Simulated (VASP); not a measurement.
Write the native input for VASP 6.6.1 that does the following.

```
Task                   : single point
Functional             : PBEsol
Potentials or basis    : VASP PAW PBE potentials, release 64 (Co, Si)
Cutoff                 : 520 eV
k mesh                 : 10 × 10 × 8
Occupations            : gaussian, width 0.1 eV
Spin                   : no spin polarisation
Dipole correction      : no
Further INCAR settings : ALGO = Normal; EDIFF = 1e-07; NBANDS = 26
```

The structure of CoSi2 lies in POSCAR:

```
CoSi2
1.0
    2.5367224868      2.5367224868      0.0000000000
   -2.6705760738      2.6705760738      0.0000000000
    0.0000000000      0.0000000000      5.4679975654
Co Si
2 4
Direct
    0.0000000000      0.0000000000      0.0000000000
    0.5000000000      0.5000000000      0.5000000000
    0.0000000000      0.5000000000      0.7586343135
    0.5000000000      0.0000000000      0.7413656865
    0.5000000000      0.0000000000      0.2586343135
    0.0000000000      0.5000000000      0.2413656865
```

This cell differs from its parent crystal: uniaxial strain along a: -4.5 %, then relaxed in part.

The input as run:

INCAR

```
SYSTEM = CoSi2
PREC = Accurate
ENCUT = 520
EDIFF = 1E-7
ISMEAR = 0
SIGMA = 0.1
LREAL = .False.
LASPH = .True.
NELM = 60
ALGO = Normal
ISIF = 2
LWAVE = .False.
LCHARG = .False.
GGA = PS
NBANDS = 26
```

KPOINTS

```
Automatic mesh
0
Gamma
  10 10 8
  0 0 0
```

Potentials or basis: VASP PAW PBE potentials, release 64 (Co, Si).

The run is started by

```bash
$ cat potpaw_PBE.64/Co/POTCAR potpaw_PBE.64/Si/POTCAR > POTCAR
$ mpirun -np 1 vasp_std > vasp.out
```

It gave:

```json
{
  "Pressure": "2.6 GPa",
  "Band gap on the k mesh": "zero (bands 17 and 18 overlap by 3.28 eV)"
}
```

Caveat: the cell differs from its parent crystal (uniaxial strain along a: -4.5 %, then relaxed in part); the PAW data sets were made with another functional, which shifts forces and pressure a little.

Run time: 4.3 min on 1 thread of Intel(R) Xeon(R) Platinum 8488C (Sapphire Rapids), on a shared host, peak memory 0.38 GiB.
